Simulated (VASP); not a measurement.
Crystal: La6N.

```
La N
1.0
     3.70199   -0.04697    0.03882
    -0.04697    3.80037   -0.04651
     0.15804   -0.18932   15.09268
La N
6 1
Cartesian
  2.0173 1.7001 12.7206
  1.8501 1.8264 2.2914
  -0.0263 0.0684 0.0612
  0.0853 -0.0415 9.9875
  0.1038 -0.1185 5.0868
  1.8913 1.7836 7.6046
  1.7836 1.8150 -0.0358
```

```yaml
Program: VASP 6.6.1
Task: relaxation of cell and atoms
Functional: PBE
Potentials_or_basis: VASP PAW PBE potentials, release 64 (La, N)
Cutoff: 600 eV
k_mesh: 6 × 6 × 2
Occupations: gaussian, width 0.2 eV
Spin: no spin polarisation
```

At the start: pressure 2.7 GPa; volume 30.32 Å³/atom.

Question: How do energy, volume and symmetry change on relaxing?

Answer: Over 15 steps the energy falls by 30.2 meV/atom and the volume is 31.95 Å³/atom (+5.4 %); space group P1 (No. 1, to 0.1 Å) before, P4/mmm (No. 123, to 0.1 Å).

The path:
```tsv
step	energy change (eV)	largest force (eV/Å)	pressure (GPa)	volume (Å³)
1	0.0000	0.7755	2.66	212.25
2	-0.1523	0.3304	-0.78	228.03
3	-0.1558	0.3650	-0.36	225.83
4	-0.1801	0.2668	-0.20	224.76
5	-0.1950	0.1343	0.12	223.00
6	-0.2026	0.0945	0.01	223.60
7	-0.2069	0.0717	-0.18	224.60
8	-0.2086	0.0786	0.14	222.97
9	-0.2086	0.0757	0.08	223.27
10	-0.2102	0.0478	0.02	223.63
11	-0.2106	0.0300	-0.02	223.88
12	-0.2106	0.0339	-0.04	223.94
13	-0.2106	0.0428	-0.06	224.08
14	-0.2106	0.0360	-0.04	223.98
15	-0.2111	0.0231	0.03	223.64
```

Final structure:
```xyz
7
Lattice="3.8077 -0.0022 0.0000 -0.0030 3.8056 0.0013 0.0016 0.0057 15.4333" Properties=species:S:1:pos:R:3 pbc="T T T"
La    1.8971    1.9136   13.0271
La    1.8989    1.8902    2.3951
La    3.8037    3.8037   15.4267
La    0.0018    0.0250   10.2531
La    0.0063    3.7964    5.1960
La    1.9100    1.9115    7.7230
N     1.8989    1.8954    0.0007
```

Cost: the PBE cell relaxation behind this (7 atoms in its input) took 57 min (wall time) on one MPI rank of Intel Xeon 6975P-C (Granite Rapids). Command: `mpirun -np 1 vasp_std > vasp.out`. The host was shared with other jobs.
